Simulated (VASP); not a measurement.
Write the native input for VASP 6.6.1 that does the following.

```yaml
Task: single point
Functional: PBE
Dispersion: D3(BJ)
Potentials_or_basis: VASP PAW PBE potentials, release 64 (Cs_sv, Br)
Cutoff: 500 eV
k_mesh: 6 × 6 × 6
Occupations: fermi-dirac, width 0.05 eV
Spin: no spin polarisation
Dipole_correction: no
Further_INCAR_settings: ALGO = Normal; EDIFF = 1e-06; NBANDS = 15
```

The structure of CsBr lies in POSCAR:

```
CsBr
1.0
    0.0000000000      3.6333708648      3.6333708648
    3.6333708648      0.0000000000      3.6333708648
    3.6333708648      3.6333708648      0.0000000000
Cs Br
1 1
Direct
    0.0000000000      0.0000000000      0.0000000000
    0.5000000000      0.5000000000      0.5000000000
```

The input as run:

INCAR

```
SYSTEM = CsBr
PREC = Accurate ; ENCUT = 500
EDIFF = 1E-6 ; ISMEAR = -1
SIGMA = 0.05 ; LREAL = .False.
LASPH = .True. ; NELM = 120
ALGO = Normal ; ISIF = 2
LWAVE = .False. ; LCHARG = .True.
GGA = PE ; IVDW = 12
LELF = .True. ; LVHAR = .True.
NBANDS = 15 ; GGA_COMPAT = .False.
```

KPOINTS

```
regular mesh
0
Gamma
  6 6 6
  0 0 0
```

Potentials or basis: VASP PAW PBE potentials, release 64 (Cs_sv, Br).

Launch:

```bash
$ cat potpaw_PBE.64/Cs_sv/POTCAR potpaw_PBE.64/Br/POTCAR > POTCAR
$ mpirun -np 1 vasp_std > vasp.out
```

Results of the run:

- Pressure: 0.0 GPa
- Band gap on the k mesh: 4.39 eV, direct
- Dispersion energy per atom: -0.175 eV

Caveat: spin-orbit coupling is left out, which moves the levels of the heavy elements.

It took 53 s on 1 thread of Intel Xeon 8259CL, with other jobs on the host, peak memory 0.24 GiB.
